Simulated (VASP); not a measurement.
# GaCo (P4/mmm) in VASP: further runs

The runs below take GaCo through single point, with PBEsol.

All numbers are computed with VASP 6.6.1; they aren't measurements. Logs are shortened: lines on timing, memory, paths and dates and some standing lists are left out, and cuts for length are marked.

## (1) The cell of the first run

The structure is tetragonal, space group P4/mmm (No. 123). The conventional cell has a = 2.862 Å, b = 2.862 Å, c = 2.812 Å, α = 90.00°, β = 90.00°, γ = 90.00°. Within 3.3 Å of Ga (site symmetry 4/mmm) lie 8 Co at 2.46 Å and 6 Ga at 2.81 to 2.86 Å. Within 3.3 Å of Co (site symmetry 4/mmm) lie 8 Ga at 2.46 Å and 6 Co at 2.81 to 2.86 Å.

## (2) Single point, PBEsol

The input, INCAR:

```
SYSTEM = GaCo
ALGO = Normal ; EDIFF = 1E-6
ENCUT = 520 ; GGA = PS
ISIF = 2 ; ISMEAR = 0
LASPH = .True. ; LCHARG = .False.
LREAL = .False. ; LWAVE = .False.
NBANDS = 18 ; NELM = 100
PREC = Accurate ; SIGMA = 0.1
```

The input, KPOINTS:

```
k-points
0
Gamma
  12 12 12
  0 0 0
```

The input, POSCAR:

```
GaCo
1.0
    2.8621655518      0.0000000000      0.0000000000
    0.0000000000      2.8621655518      0.0000000000
    0.0000000000      0.0000000000      2.8124058901
Ga Co
1 1
Direct
    0.0000000000      0.0000000000      0.0000000000
    0.5000000000      0.5000000000      0.5000000000
```

Potentials or basis: VASP PAW PBE potentials, release 64 (Ga_d, Co).

The run is started by

```console
> cat potpaw_PBE.64/Ga_d/POTCAR potpaw_PBE.64/Co/POTCAR > POTCAR
> mpirun -np 1 vasp_std > vasp.out
```

OUTCAR:

```text
SYSTEM = GaCo
   EDIFF = 1E-6
   ENCUT = 520
   GGA = PS
   ISIF = 2
   ISMEAR = 0
   LASPH = .True.
   LREAL = .False.
   NELM = 100
   PREC = Accurate

 ion  position               nearest neighbor table
   1  0.000  0.000  0.000-   2 2.46   2 2.46   2 2.46   2 2.46   2 2.46   2 2.46   2 2.46   2 2.46

   2  0.500  0.500  0.500-   1 2.46   1 2.46   1 2.46   1 2.46   1 2.46   1 2.46   1 2.46   1 2.46

  LATTYP: Found a simple tetragonal cell.
 ALAT       =     2.8621655518
 C/A-ratio  =     0.9826146808

  Lattice vectors:

 A1 = (   2.8621655518,   0.0000000000,   0.0000000000)
 A2 = (   0.0000000000,   2.8621655518,   0.0000000000)
 A3 = (   0.0000000000,   0.0000000000,   2.8124058901)

Analysis of symmetry for initial positions (statically):
=====================================================================
 Subroutine PRICEL returns:
 Original cell was already a primitive cell.

 Routine SETGRP: Setting up the symmetry group for a
 simple tetragonal supercell.

 Subroutine GETGRP returns: Found 16 space group operations
 (whereof 16 operations were pure point group operations)
 out of a pool of 16 trial point group operations.

The static configuration has the point symmetry D_4h.

Analysis of symmetry for dynamics (positions and initial velocities):
=====================================================================
 Subroutine PRICEL returns:
 Original cell was already a primitive cell.

 Routine SETGRP: Setting up the symmetry group for a
 simple tetragonal supercell.

 Subroutine GETGRP returns: Found 16 space group operations
 (whereof 16 operations were pure point group operations)
 out of a pool of 16 trial point group operations.

The dynamic configuration has the point symmetry D_4h.

 Subroutine INISYM returns: Found 16 space group operations
 (whereof 16 operations are pure point group operations),
 and found     1 'primitive' translations

----------------------------------------------------------------------------------------

                                     Primitive cell

  volume of cell :      23.0392

  direct lattice vectors                    reciprocal lattice vectors
     2.862165552  0.000000000  0.000000000     0.349385800  0.000000000  0.000000000
     0.000000000  2.862165552  0.000000000     0.000000000  0.349385800  0.000000000
     0.000000000  0.000000000  2.812405890     0.000000000  0.000000000  0.355567453

  length of vectors
     2.862165552  2.862165552  2.812405890     0.349385800  0.349385800  0.355567453

  position of ions in fractional coordinates (direct lattice)
     0.000000000  0.000000000  0.000000000
     0.500000000  0.500000000  0.500000000

  ion indices of the primitive-cell ions
   primitive index   ion index
                 1           1
                 2           2

----------------------------------------------------------------------------------------

 KPOINTS: k-points

Automatic generation of k-mesh.
 Grid dimensions read from file:
 generate k-points for:   12   12   12

 Generating k-lattice:

  Cartesian coordinates                     Fractional coordinates (reciprocal lattice)
     0.029115483  0.000000000  0.000000000     0.083333333  0.000000000  0.000000000
     0.000000000  0.029115483  0.000000000     0.000000000  0.083333333  0.000000000
     0.000000000  0.000000000  0.029630621     0.000000000  0.000000000  0.083333333

  Length of vectors
     0.029115483  0.029115483  0.029630621

  Shift w.r.t. Gamma in fractional coordinates (k-lattice)
     0.000000000  0.000000000  0.000000000

 Subroutine IBZKPT returns following result:
 ===========================================

 Found    196 irreducible k-points:

 Following reciprocal coordinates:
            Coordinates               Weight
  0.000000  0.000000  0.000000      1.000000
  0.083333  0.000000  0.000000      4.000000
  0.166667  0.000000  0.000000      4.000000
  0.250000  0.000000  0.000000      4.000000
  0.333333  0.000000  0.000000      4.000000
  0.416667  0.000000  0.000000      4.000000
[... 16 lines left out ...]
  0.333333  0.333333  0.000000      4.000000
  0.416667  0.333333  0.000000      8.000000
 [... further k-points ...]
   k-points           NKPTS =    196   k-points in BZ     NKDIM =    196   number of bands    NBANDS=     18
   number of dos      NEDOS =    301   number of ions     NIONS =      2
   total plane-waves  NPLWV =  13824
   dimension x,y,z NGX =    24 NGY =   24 NGZ =   24
   dimension x,y,z NGXF=    48 NGYF=   48 NGZF=   48
   ions per type =               1   1
   NGX,Y,Z   is equivalent  to a cutoff of  13.94, 13.94, 14.19 a.u.
   NGXF,Y,Z  is equivalent  to a cutoff of  27.88, 27.88, 28.37 a.u.
 SYSTEM =  GaCo
   PREC   = accura    normal or accurate (medium, high low for compatibility)
   ISTART =      0    job   : 0-new  1-cont  2-samecut
   ICHARG =      2    charge: 1-file 2-atom 10-const
   ISPIN  =      1    spin polarized calculation?
   LNONCOLLINEAR =      F non collinear calculations
   LSORBIT =      F    spin-orbit coupling
   LASPH  =      T    aspherical Exc in radial PAW
   ENCUT  =  520.0 eV  38.22 Ry    6.18 a.u.   5.32  5.32  5.23*2*pi/ulx,y,z
   NELM   =    100;   NELMIN=  2; NELMDL= -5     # of ELM steps
   EDIFF  = 0.1E-05   stopping-criterion for ELM
   LREAL  =      F    real-space projection
   EDIFFG = 0.1E-04   stopping-criterion for IOM
   NSW    =      0    number of steps for IOM
   IBRION =     -1    ionic relax: 0-MD 1-quasi-New 2-CG
   NFREE  =      0    steps in history (QN), initial steepest desc. (CG)
   ISIF   =      2    stress and relaxation
   ISYM   =      2    0-nonsym 1-usesym 2-fastsym
   POTIM  = 0.5000    time-step for ionic-motion
   TEBEG  =    0.0;   TEEND  =   0.0 temperature during run
   PSTRESS=    0.0 pullay stress
   NELECT =      22.0000    total number of electrons
   NUPDOWN=      -1.0000    fix difference up-down
   EMIN   =  10.00;   EMAX   =-10.00  energy-range for DOS
   EFERMI =   0.00;   METHOD = LEGACY
   ISMEAR =     0;   SIGMA  =   0.10  broadening in eV -4-tet -1-fermi 0-gaus
   EFERMI_NEDOS =   21; number of points for ismear=-14 and -15
   IALGO  =     38    algorithm
   IMIX   =      4    mixing-type and parameters
     AMIX     =   0.40;   BMIX     =  1.00
     AMIX_MAG =   1.60;   BMIX_MAG =  1.00
  volume/ion in A,a.u.               =      11.52        77.74
  Fermi-wavevector in a.u.,A,eV,Ry     =   1.612105  3.046436 35.359927  2.598881
  Thomas-Fermi vector in A             =   2.707388
   LORBIT       =      0    0 simple, 1 ext, 2 COOP (PROOUT), +10 PAW based schemes
   GGA     = PS    functional components
   LHFCALC =     F    Hartree Fock is set to
   AEXX    =    0.0000 exact exchange contribution
   IVDW    =     0    specifies the selected vdW correction
   LEPSILON=     F    determine dielectric tensor
   LRPA    =     F    only Hartree local field effects (RPA)
 non-spin polarized calculation
 Gauss-broadening in eV      SIGMA  =   0.10
  energy-cutoff  :      520.00
  volume of cell :       23.04
 maximum number of plane-waves:       633
 NGX is ok and might be reduce to    24
   NGX = 11   NGY = 11   NGZ = 11

 number of electron      22.0000002 magnetization

 Free energy of the ion-electron system (eV)
  ---------------------------------------------------
  ext. energy  EPLUGINS =         0.00000000
  ---------------------------------------------------
  free energy    TOTEN  =       -11.77623967 eV

  energy without entropy =      -11.77002468  energy(sigma->0) =      -11.77313218

 E-fermi :  10.0801     XC(G=0): -13.5501

 val. band max:       10.0760397544   @ k =   0.5000   0.4167   0.1667
 cond. band min:      10.0817199415   @ k =   0.5000   0.2500   0.0000
 fundamental gap:      0.0056801871
 Fermi energy:        10.0800740597

 k-point     1 :       0.0000    0.0000    0.0000
  band No.  band energies     occupation
      1      -5.0976      2.00000
      2      -5.0756      2.00000
      3      -4.7078      2.00000
      4      -4.6987      2.00000
      5      -4.6987      2.00000
      6      -2.3075      2.00000
[... 10 lines left out ...]
     17      23.2253      0.00000
     18      33.0655      0.00000

 k-point     2 :       0.0833    0.0000    0.0000
  band No.  band energies     occupation
      1      -5.0913      2.00000
      2      -5.0586      2.00000
      3      -4.7147      2.00000
      4      -4.7055      2.00000
      5      -4.6970      2.00000
      6      -2.1741      2.00000
[... 10 lines left out ...]
     17      23.7828      0.00000
     18      32.0089      0.00000

 k-point     3 :       0.1667    0.0000    0.0000
  band No.  band energies     occupation
      1      -5.0784      2.00000
      2      -5.0093      2.00000
      3      -4.7336      2.00000
      4      -4.7240      2.00000
      5      -4.6926      2.00000
      6      -1.7733      2.00000
[... 10 lines left out ...]
     17      26.0504      0.00000
     18      30.2634      0.00000

 k-point     4 :       0.2500    0.0000    0.0000
  band No.  band energies     occupation
      1      -5.0624      2.00000
      2      -4.9432      2.00000
      3      -4.7593      2.00000
      4      -4.7491      2.00000
      5      -4.6864      2.00000
      6      -1.1071      2.00000
[... 375 lines left out ...]
      4      -4.7466      2.00000
      5      -4.6880      2.00000
      6       2.5720      2.00000
[... 10 lines left out ...]
     17      24.9861      0.00000
     18      26.1936      0.00000

 k-point    23 :       0.3333    0.3333    0.0000
  band No.  band energies     occupation
      1      -4.9740      2.00000
      2      -4.9532      2.00000
      3      -4.7872      2.00000
      4      -4.7732      2.00000
      5      -4.6844      2.00000
      6       1.6648      2.00000
[... 10 lines left out ...]
     17      27.0851      0.00000
     18      27.2791      0.00000

 k-point    24 :       0.4167    0.3333    0.0000
  band No.  band energies     occupation
      1      -4.9927      2.00000
      2      -4.9630      2.00000
      3      -4.8048      2.00000
      4      -4.7810      2.00000
      5      -4.6314      2.00000
      6       2.5382      2.00000
[... 10 lines left out ...]
     17      26.4214      0.00000
     18      26.5686      0.00000

 [... further k-points ...]

------------------------ aborting loop because EDIFF is reached ----------------------------------------

  FORCE on cell =-STRESS in cart. coord.  units (eV):
  Direction    XX          YY          ZZ          XY          YZ          ZX
  --------------------------------------------------------------------------------------
  -------------------------------------------------------------------------------------
  Total       -0.2172545     -0.2172545      0.0204300      0.0000000      0.0000000      0.0000000
  in kB      -15.1081707    -15.1081707      1.4207329      0.0000000      0.0000000      0.0000000
  external PRESSURE =      -9.5985361 kB  Pullay stress =       0.0000000 kB

 VOLUME and BASIS-vectors are now :
 -----------------------------------------------------------------------------
  energy-cutoff  :      520.00
  volume of cell :       23.04
      direct lattice vectors                 reciprocal lattice vectors
     2.862165552  0.000000000  0.000000000     0.349385800  0.000000000  0.000000000
     0.000000000  2.862165552  0.000000000     0.000000000  0.349385800  0.000000000
     0.000000000  0.000000000  2.812405890     0.000000000  0.000000000  0.355567453

 POSITION                                       TOTAL-FORCE (eV/Angst)
 -----------------------------------------------------------------------------------
      0.00000      0.00000      0.00000         0.000000      0.000000      0.000000
      1.43108      1.43108      1.40620         0.000000      0.000000      0.000000
 -----------------------------------------------------------------------------------
    total drift:                                0.000000      0.000000     -0.000000

  FREE ENERGIE OF THE ION-ELECTRON SYSTEM (eV)
  ---------------------------------------------------
  free  energy   TOTEN  =       -11.7762396745 eV

  energy  without entropy=      -11.7700246848  energy(sigma->0) =      -11.77313218
```

It took 2.1 min on 1 thread of AMD EPYC, shared host; peak memory 0.18 GiB.

What came out:

```yaml
Free_energy: -11.7762 eV
Pressure: -1.0 GPa
Band_gap_on_the_k_mesh: zero (bands 11 and 12 overlap by 1.89 eV)
```

Stress tensor (GPa, compression positive):
```
-1.51  0.00  0.00
 0.00 -1.51  0.00
 0.00  0.00  0.14
```

Caveat: the PAW data sets were made with another functional, which shifts forces and pressure a little; the run has no spin polarisation.

[end of part 1 of 2]
